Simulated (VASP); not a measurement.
# SiC (r_r1.a) in VASP: single point with r2SCAN+rVV10

Aim: the single point of SiC (r_r1.a) with r2SCAN+rVV10.

Everything below comes from runs of VASP 6.6.1. Logs are shortened: lines on timing, memory, paths and dates and some standing lists are left out, and cuts for length are marked.

## Step 1: The cell of the first run

The cell holds a slab with vacuum, 2 atoms: a = 3.046 Å, b = 3.046 Å, c = 22.600 Å, α = 90.00°, β = 90.00°, γ = 120.00°.

## Step 2: Single point, r2SCAN+rVV10

Input file POSCAR:

```
SiC
1.0
    3.0455690678      0.0000000000      0.0000000000
   -1.5227845339      2.6375401817      0.0000000000
    0.0000000000      0.0000000000     22.6000000000
Si C
1 1
Direct
    0.3333333333      0.6666666667      0.3375126737
    0.6666666667      0.3333333333      0.3373327647
```

Input file INCAR.step1:

```
SYSTEM = SiC
PREC = Accurate
ENCUT = 580
ISMEAR = 0
SIGMA = 0.04
LREAL = .FALSE.
LASPH = .TRUE.
NELM = 120
LDIPOL = .TRUE.
IDIPOL = 3
DIPOL = 0.5 0.5 0.337
NBANDS = 11
GGA = PE
ALGO = Normal
EDIFF = 1E-5
LWAVE = .TRUE.
LCHARG = .FALSE.
GGA_COMPAT = .FALSE.
NELMDL = -8
```

Input file INCAR.step2:

```
SYSTEM = SiC
PREC = Accurate
ENCUT = 580
EDIFF = 1E-6
ISMEAR = 0
SIGMA = 0.04
LREAL = .FALSE.
LASPH = .TRUE.
NELM = 120
ALGO = Normal
ISIF = 2
LWAVE = .FALSE.
LCHARG = .FALSE.
LDIPOL = .TRUE.
IDIPOL = 3
DIPOL = 0.5 0.5 0.337
METAGGA = R2SCAN
LMIXTAU = .TRUE.
LUSE_VDW = .TRUE.
IVDW_NL = 2
BPARAM = 11.95
CPARAM = 0.0093
NBANDS = 11
ISTART = 1
GGA_COMPAT = .FALSE.
```

Input file KPOINTS:

```
Automatic mesh
0
G
  12 12 1
  0 0 0
```

Potentials or basis: VASP PAW PBE potentials, release 64 (Si, C).

The run is started by

```console
$ cat potpaw_PBE.64/Si/POTCAR potpaw_PBE.64/C/POTCAR > POTCAR
$ cp INCAR.step1 INCAR
$ mpirun -np 1 vasp_std > vasp.out
$ cp INCAR.step2 INCAR
$ mpirun -np 1 vasp_std > vasp.out
```

OUTCAR:

```text
SYSTEM = SiC
   PREC = Accurate
   ENCUT = 580
   EDIFF = 1E-6
   ISMEAR = 0
   LREAL = .FALSE.
   LASPH = .TRUE.
   NELM = 120
   ISIF = 2
   METAGGA = R2SCAN
   IVDW_NL = 2
   BPARAM = 11.95
   ISTART = 1

 ion  position               nearest neighbor table
   1  0.333  0.667  0.338-   2 1.76   2 1.76   2 1.76
   2  0.667  0.333  0.337-   1 1.76   1 1.76   1 1.76

  LATTYP: Found a hexagonal cell.
 ALAT       =     3.0455690678
 C/A-ratio  =     7.4206164749

  Lattice vectors:

 A1 = (   3.0455690678,   0.0000000000,   0.0000000000)
 A2 = (  -1.5227845339,   2.6375401817,   0.0000000000)
 A3 = (   0.0000000000,   0.0000000000,  22.6000000000)

Analysis of symmetry for initial positions (statically):
=====================================================================
 Subroutine PRICEL returns:
 Original cell was already a primitive cell.

 Routine SETGRP: Setting up the symmetry group for a
 hexagonal supercell.

 Subroutine GETGRP returns: Found  6 space group operations
 (whereof  6 operations were pure point group operations)
 out of a pool of 24 trial point group operations.

The static configuration has the point symmetry C_3v.

Analysis of symmetry for dynamics (positions and initial velocities):
=====================================================================
 Subroutine PRICEL returns:
 Original cell was already a primitive cell.

 Routine SETGRP: Setting up the symmetry group for a
 hexagonal supercell.

 Subroutine GETGRP returns: Found  6 space group operations
 (whereof  6 operations were pure point group operations)
 out of a pool of 24 trial point group operations.

The dynamic configuration has the point symmetry C_3v.

 Subroutine INISYM returns: Found  6 space group operations
 (whereof  6 operations are pure point group operations),
 and found     1 'primitive' translations

----------------------------------------------------------------------------------------

                                     Primitive cell

  volume of cell :     181.5415

  direct lattice vectors                    reciprocal lattice vectors
     3.045569068  0.000000000  0.000000000     0.328345862  0.189570572  0.000000000
    -1.522784534  2.637540182  0.000000000     0.000000000  0.379141143  0.000000000
     0.000000000  0.000000000 22.600000000     0.000000000  0.000000000  0.044247788

  length of vectors
     3.045569068  3.045569068 22.600000000     0.379141143  0.379141143  0.044247788

  position of ions in fractional coordinates (direct lattice)
     0.333333333  0.666666667  0.337512674
     0.666666667  0.333333333  0.337332765

  ion indices of the primitive-cell ions
   primitive index   ion index
                 1           1
                 2           2

----------------------------------------------------------------------------------------

 KPOINTS: Automatic mesh

Automatic generation of k-mesh.
 Grid dimensions read from file:
 generate k-points for:   12   12    1

 Generating k-lattice:

  Cartesian coordinates                     Fractional coordinates (reciprocal lattice)
     0.027362155  0.015797548  0.000000000     0.083333333  0.000000000  0.000000000
     0.000000000  0.031595095  0.000000000     0.000000000  0.083333333  0.000000000
     0.000000000  0.000000000  0.044247788     0.000000000  0.000000000  1.000000000

  Length of vectors
     0.031595095  0.031595095  0.044247788

  Shift w.r.t. Gamma in fractional coordinates (k-lattice)
     0.000000000  0.000000000  0.000000000

 Subroutine IBZKPT returns following result:
 ===========================================

 Found     19 irreducible k-points:

 Following reciprocal coordinates:
            Coordinates               Weight
  0.000000  0.000000  0.000000      1.000000
  0.083333  0.000000  0.000000      6.000000
  0.166667  0.000000  0.000000      6.000000
  0.250000  0.000000  0.000000      6.000000
  0.333333  0.000000  0.000000      6.000000
  0.416667  0.000000  0.000000      6.000000
[... 11 lines left out ...]
  0.333333  0.250000  0.000000     12.000000
  0.333333  0.333333  0.000000      2.000000
   k-points           NKPTS =     19   k-points in BZ     NKDIM =     19   number of bands    NBANDS=     11
   number of dos      NEDOS =    301   number of ions     NIONS =      2
   total plane-waves  NPLWV = 103680
   dimension x,y,z NGX =    24 NGY =   24 NGZ =  180
   dimension x,y,z NGXF=    48 NGYF=   48 NGZF=  360
   ions per type =               1   1
   NGX,Y,Z   is equivalent  to a cutoff of  13.10, 13.10, 13.24 a.u.
   NGXF,Y,Z  is equivalent  to a cutoff of  26.20, 26.20, 26.48 a.u.
 SYSTEM =  SiC
   PREC   = accura    normal or accurate (medium, high low for compatibility)
   ISTART =      1    job   : 0-new  1-cont  2-samecut
   ICHARG =      0    charge: 1-file 2-atom 10-const
   ISPIN  =      1    spin polarized calculation?
   LNONCOLLINEAR =      F non collinear calculations
   LSORBIT =      F    spin-orbit coupling
   LASPH  =      T    aspherical Exc in radial PAW
   ENCUT  =  580.0 eV  42.63 Ry    6.53 a.u.   5.98  5.98 44.38*2*pi/ulx,y,z
   NELM   =    120;   NELMIN=  2; NELMDL=  0     # of ELM steps
   EDIFF  = 0.1E-05   stopping-criterion for ELM
   LREAL  =      F    real-space projection
   EDIFFG = 0.1E-04   stopping-criterion for IOM
   NSW    =      0    number of steps for IOM
   IBRION =     -1    ionic relax: 0-MD 1-quasi-New 2-CG
   NFREE  =      0    steps in history (QN), initial steepest desc. (CG)
   ISIF   =      2    stress and relaxation
   ISYM   =      2    0-nonsym 1-usesym 2-fastsym
   POTIM  = 0.5000    time-step for ionic-motion
   TEBEG  =    0.0;   TEEND  =   0.0 temperature during run
   PSTRESS=    0.0 pullay stress
   NELECT =       8.0000    total number of electrons
   NUPDOWN=      -1.0000    fix difference up-down
   EMIN   =  10.00;   EMAX   =-10.00  energy-range for DOS
   EFERMI =   0.00;   METHOD = LEGACY
   ISMEAR =     0;   SIGMA  =   0.04  broadening in eV -4-tet -1-fermi 0-gaus
   EFERMI_NEDOS =   21; number of points for ismear=-14 and -15
   IALGO  =     38    algorithm
   IMIX   =      4    mixing-type and parameters
     AMIX     =   0.40;   BMIX     =  1.00
     AMIX_MAG =   1.60;   BMIX_MAG =  1.00
  volume/ion in A,a.u.               =      90.77       612.55
  Fermi-wavevector in a.u.,A,eV,Ry     =   0.578246  1.092727  4.549363  0.334369
  Thomas-Fermi vector in A             =   1.621475
   LORBIT       =      0    0 simple, 1 ext, 2 COOP (PROOUT), +10 PAW based schemes
   METAGGA = R2SCAN    functional components
   LHFCALC =     F    Hartree Fock is set to
   AEXX    =    0.0000 exact exchange contribution
   IVDW_NL    =     2    kernel type
   BPARAM     =11.9500
   IVDW    =     0    specifies the selected vdW correction
   LEPSILON=     F    determine dielectric tensor
   LRPA    =     F    only Hartree local field effects (RPA)
 non-spin polarized calculation
 Gauss-broadening in eV      SIGMA  =   0.04
  energy-cutoff  :      580.00
  volume of cell :      181.54
 maximum number of plane-waves:      5820
 NGX is ok and might be reduce to    24
   NGX = 11   NGY = 11   NGZ = 89

 number of electron       7.9999999 magnetization

 dipolmoment           0.000000      0.000000     -0.001003 electrons x Angstroem

 Free energy of the ion-electron system (eV)
  ---------------------------------------------------
  ext. energy  EPLUGINS =         0.00000000
  ---------------------------------------------------
  free energy    TOTEN  =       -17.91252453 eV

  energy without entropy =      -17.91252453  energy(sigma->0) =      -17.91252453

 E-fermi :  -3.5059     XC(G=0):  -1.9203

 val. band max:       -3.6868984983   @ k =   0.3333   0.3333   0.0000
 cond. band min:      -0.7632216916   @ k =   0.5000   0.0000   0.0000
 fundamental gap:      2.9236768067
 Fermi energy:        -3.5059324884

 k-point     1 :       0.0000    0.0000    0.0000
  band No.  band energies     occupation
      1     -18.3228      2.00000
      2      -7.7827      2.00000
      3      -5.0084      2.00000
      4      -5.0084      2.00000
      5      -0.2182      0.00000
      6       1.4188      0.00000
      7       1.6280      0.00000
      8       2.3845      0.00000
      9       2.4049      0.00000
     10       3.7087      0.00000
     11       4.0011      0.00000

 k-point     2 :       0.0833    0.0000    0.0000
  band No.  band energies     occupation
      1     -18.1997      2.00000
      2      -7.6516      2.00000
      3      -5.5234      2.00000
      4      -5.1519      2.00000
      5      -0.0315      0.00000
      6       1.5588      0.00000
      7       1.7800      0.00000
      8       2.5439      0.00000
      9       2.5463      0.00000
     10       3.8544      0.00000
     11       4.1098      0.00000

 k-point     3 :       0.1667    0.0000    0.0000
  band No.  band energies     occupation
      1     -17.8347      2.00000
      2      -7.2625      2.00000
      3      -6.7799      2.00000
      4      -5.5083      2.00000
      5       0.4303      0.00000
      6       1.9612      0.00000
      7       2.2260      0.00000
      8       2.9089      0.00000
      9       2.9402      0.00000
     10       3.6548      0.00000
     11       4.2836      0.00000
[... 197 lines left out ...]
 k-point    18 :       0.3333    0.2500    0.0000
  band No.  band energies     occupation
      1     -14.8155      2.00000
      2     -11.2000      2.00000
      3      -9.1181      2.00000
      4      -3.9705      2.00000
      5      -0.4959      0.00000
      6       3.9115      0.00000
      7       4.2112      0.00000
      8       5.5091      0.00000
      9       7.0531      0.00000
     10       7.1258      0.00000
     11       7.3838      0.00000

 k-point    19 :       0.3333    0.3333    0.0000
  band No.  band energies     occupation
      1     -14.5832      2.00000
      2     -11.1388      2.00000
      3      -9.6728      2.00000
      4      -3.6869      2.00000
      5      -0.6700      0.00000
      6       3.7506      0.00000
      7       4.4322      0.00000
      8       6.0278      0.00000
      9       7.6323      0.00000
     10       8.5118      0.00000
     11       8.5295      0.00000

------------------------ aborting loop because EDIFF is reached ----------------------------------------

 vacuum level on the upper side and lower side of the slab       (xc-potential included)         0.013         0.019

  FORCE on cell =-STRESS in cart. coord.  units (eV):
  Direction    XX          YY          ZZ          XY          YZ          ZX
  --------------------------------------------------------------------------------------
  -------------------------------------------------------------------------------------
  Total        1.2857940      1.2857940     -0.0215158      0.0000000      0.0000000     -0.0000000
  in kB       11.3476520     11.3476520     -0.1898859      0.0000000      0.0000000     -0.0000000
  external PRESSURE =       7.5018061 kB  Pullay stress =       0.0000000 kB

 VOLUME and BASIS-vectors are now :
 -----------------------------------------------------------------------------
  energy-cutoff  :      580.00
  volume of cell :      181.54
      direct lattice vectors                 reciprocal lattice vectors
     3.045569068  0.000000000  0.000000000     0.328345862  0.189570572  0.000000000
    -1.522784534  2.637540182  0.000000000     0.000000000  0.379141143  0.000000000
     0.000000000  0.000000000 22.600000000     0.000000000  0.000000000  0.044247788

 POSITION                                       TOTAL-FORCE (eV/Angst)
 -----------------------------------------------------------------------------------
     -0.00000      1.75836      7.62779        -0.000000      0.000000     -0.024630
      1.52278      0.87918      7.62372         0.000000     -0.000000      0.024630
 -----------------------------------------------------------------------------------
    total drift:                                0.000001     -0.000001      0.000009

  FREE ENERGIE OF THE ION-ELECTRON SYSTEM (eV)
  ---------------------------------------------------
  free  energy   TOTEN  =       -17.9125245267 eV

  energy  without entropy=      -17.9125245267  energy(sigma->0) =      -17.91252453

 vacuum level on the upper side and lower side of the slab         1.491         1.505
```

It took 6.6 min on 1 thread of Intel Xeon Platinum 8488C (Sapphire Rapids), shared host; peak memory 0.71 GiB.

Results:

- Free energy: -17.9125 eV
- Largest force: 0.025 eV/Å
- Band gap on the k mesh: 2.92 eV, indirect (least direct gap 3.02 eV)

Forces on the atoms (eV/Å):
```
Si   0.000  0.000 -0.025
C    0.000  0.000  0.025
```

Caveat: the PAW data sets were made with another functional, which shifts forces and pressure a little.
